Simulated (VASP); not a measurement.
Here is a VASP 6.6.1 calculation.

Contents of INCAR:

```
PREC = Accurate
ENCUT = 600
EDIFF = 1E-6
ISMEAR = 0
SIGMA = 0.1
LREAL = False
LASPH = True
NELM = 120
ALGO = Normal
ISIF = 2
LWAVE = False
LCHARG = False
GGA = PE
NBANDS = 15
GGA_COMPAT = False
```

Contents of KPOINTS:

```
regular mesh
0
Gamma
  6 6 4
```

POSCAR

```
Al3N
1.0
    3.0194507155      0.0000000000      0.0000000000
   -1.5097253577      2.6149210251      0.0000000000
    0.0000000000      0.0000000000      7.2763343380
Al N
3 1
Direct
    0.0000000000      0.0000000000      1.0020485954
    0.3333333333      0.6666666667      0.3615394720
    0.6666666667      0.3333333333      0.6650817827
    0.3333333333      0.6666666667      0.0983301499
```

Potentials or basis: VASP PAW PBE potentials, release 64 (Al, N).

The run is started by

```console
$ cat potpaw_PBE.64/Al/POTCAR potpaw_PBE.64/N/POTCAR > POTCAR
$ mpirun -np 1 vasp_std > vasp.out
```

Question: What does it give for the pressure?

Answer: 0.0 GPa.

Question: Predict the largest force.

Answer: 0.021 eV/Å.

Question: Estimate the band gap on the k mesh.

Answer: Zero (bands 7 and 8 overlap by 1.83 eV).

Forces in eV/Å, atoms in the order of the input:
```
Al   0.000  0.000  0.021
Al   0.000  0.000 -0.003
Al   0.000  0.000  0.003
N    0.000  0.000 -0.020
```

Caveat: the k points lie up to 0.40 Å⁻¹ apart, too coarse for converged energies and pressures of a metal.

Cost: the PBE single point behind this (4 atoms in its input) took 12 s of wall time on one MPI rank of Intel Xeon 8481C. The host was shared with other jobs.
